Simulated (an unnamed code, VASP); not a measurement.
One calculation of CoSn, two programs

```
Co Sn
1.0
     5.29570    0.00000    0.00000
    -2.64785    4.58621    0.00000
     0.00000    0.00000    4.23120
Co Sn
3 3
Direct
  0.00000 0.50000 0.00000
  0.50000 0.50000 0.00000
  0.50000 0.00000 0.00000
  0.66667 0.33333 0.50000
  0.33333 0.66667 0.50000
  0.00000 0.00000 0.00000
```

Alike in both runs: functional PBE; k mesh 10 × 10 × 10; occupations gaussian, width 0.05 eV; no spin polarisation.

The unnamed code relaxed the structure, and its values are those at the end. VASP's run is a single point on that final structure, the one shown.

|  | VASP | unnamed code |
| --- | --- | --- |
| version | VASP 6.6.1 | unnamed code |
| potentials or method | VASP PAW PBE potentials, release 64 (Co, Sn_d) | scalar-relativistic, plane waves, PAW |
| plane-wave cutoff (eV) | 520 | 420 |
| valence electrons in the cell | 69 | 93 |

```csv
,VASP,unnamed code,unnamed code less VASP
gap on the k mesh at the Fermi level (eV),none,none,-
pressure (GPa),-0.1,0.0,+0.06
```

A gap of «none» marks a metal or a gap that the smearing closes. VASP's potentials hold 69 valence electrons a cell and the unnamed code's 93, so a difference there can come from the potentials and not from the codes.

How long it took:

|  | unnamed code | VASP |
| --- | --- | --- |
| wall time | 111 s | not given |
| run on | 2 threads | 1 core |
| processor | Intel Xeon at 2.7 GHz | Intel Xeon 6975P-C (Granite Rapids) |
| launch command | `dft run input.yaml --threads 2 --pin off --max-ram 5120MiB --backend cpu --events-out ev --progress --plain --runs-dir out` | `mpirun -np 1 vasp_std > vasp.out` |

Each time is that of a single run on a shared host, so it is rough. The unnamed code's time covers its whole relaxation, of 5 steps. The unnamed code was a development build. These times show the scale of the cost.
